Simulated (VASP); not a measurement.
Crystal: Si2Br.

```xyz
3
Lattice="0.0000 3.1811 3.1811 3.1811 0.0000 3.1811 3.1811 3.1811 0.0000" Properties=species:S:1:pos:R:3 pbc="T T T"
Si    1.5906    1.5906    1.5906
Si    4.7717    4.7717    4.7717
Br    0.0000    0.0000    0.0000
```

The cell was generated, and may not be a known phase.

```yaml
Program: VASP 6.6.1
Task: relaxation of cell and atoms
Functional: PBE
Potentials_or_basis: VASP PAW PBE potentials, release 64 (Si, Br)
Cutoff: 500 eV
k_mesh: 6 × 6 × 6
Occupations: gaussian, width 0.1 eV
Spin: no spin polarisation
```

At the start: pressure 5.2 GPa; volume 21.46 Å³/atom.

Question: How do energy, volume and symmetry change on relaxing?

Answer: Over 3 steps the energy falls by 39.0 meV/atom and the volume is 24.13 Å³/atom (+12.4 %); space group Fm-3m (No. 225, to 0.1 Å) before and after.

Step by step:
| step | energy change (eV) | largest force (eV/Å) | pressure (GPa) | volume (Å³) |
| --- | --- | --- | --- | --- |
| 1 | 0.0000 | 0.0000 | 5.22 | 64.38 |
| 2 | -0.1149 | 0.0000 | 0.60 | 71.13 |
| 3 | -0.1170 | 0.0000 | -0.05 | 72.40 |

Final structure:
```
Si Br
1.0
     0.00000    3.30798    3.30798
     3.30798    0.00000    3.30798
     3.30798    3.30798    0.00000
Si Br
2 1
Direct
  0.25000 0.25000 0.25000
  0.75000 0.75000 0.75000
  0.00000 0.00000 0.00000
```

Caveat: an odd number of electrons without spin polarisation forces a metal; a magnetic or distorted state may lie lower.

Time and hardware: the PBE cell relaxation behind this (3 atoms in its input) took 35 s of wall time on one MPI rank of Intel Xeon 8481C. The command was `mpirun -np 1 vasp_std > vasp.out`. The host was shared with other jobs, which can slow a run.
